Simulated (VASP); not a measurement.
Wanted: the native input for a VASP 6.6.1 run.

```
Task                   : single point
Functional             : PBE
Potentials or basis    : VASP PAW PBE potentials, release 64 (Ga_d, P)
Cutoff                 : 520 eV
k mesh                 : 8 × 8 × 8
Occupations            : gaussian, width 0.05 eV
Spin                   : no spin polarisation
Dipole correction      : no
Further INCAR settings : ALGO = Normal; EDIFF = 1e-07; NBANDS = 16
```

The structure of GaP lies in POSCAR:

```
GaP
1.0
    0.0170328125      2.7252500000      2.7252500000
    2.7252500000      0.0170328125      2.7252500000
    2.7422828125      2.7422828125      0.0000000000
Ga P
1 1
Direct
    0.0000000000      0.0000000000      0.0000000000
    0.7500000000      0.7500000000      0.7500000000
```

This cell differs from its parent crystal: strain +0.0125 x Voigt [0, 0, 0, 0, 0, 1].

The input as run:

INCAR

```
SYSTEM = GaP
ALGO = Normal
EDIFF = 1E-7
ENCUT = 520
GGA = PE
ISIF = 2
ISMEAR = 0
LASPH = .True.
LCHARG = .False.
LREAL = .False.
LWAVE = .False.
NBANDS = 16
NELM = 60
PREC = Accurate
SIGMA = 0.05
```

KPOINTS

```
k-points
0
Gamma
  8 8 8
  0 0 0
```

Potentials or basis: VASP PAW PBE potentials, release 64 (Ga_d, P).

The run is started by

```bash
$ cat potpaw_PBE.64/Ga_d/POTCAR potpaw_PBE.64/P/POTCAR > POTCAR
$ mpirun -np 1 vasp_std > vasp.out
```

Results of the run:

```
Pressure               : 2.5 GPa
Largest force          : 0.097 eV/Å
Band gap on the k mesh : 1.60 eV (least direct gap 1.80 eV)
```

Caveat: the cell differs from its parent crystal (strain +0.0125 x Voigt [0, 0, 0, 0, 0, 1]).

Wall time 49 s on 1 thread of AMD EPYC 7R13 Processor (Zen 3) (shared host), peak memory 0.18 GiB.
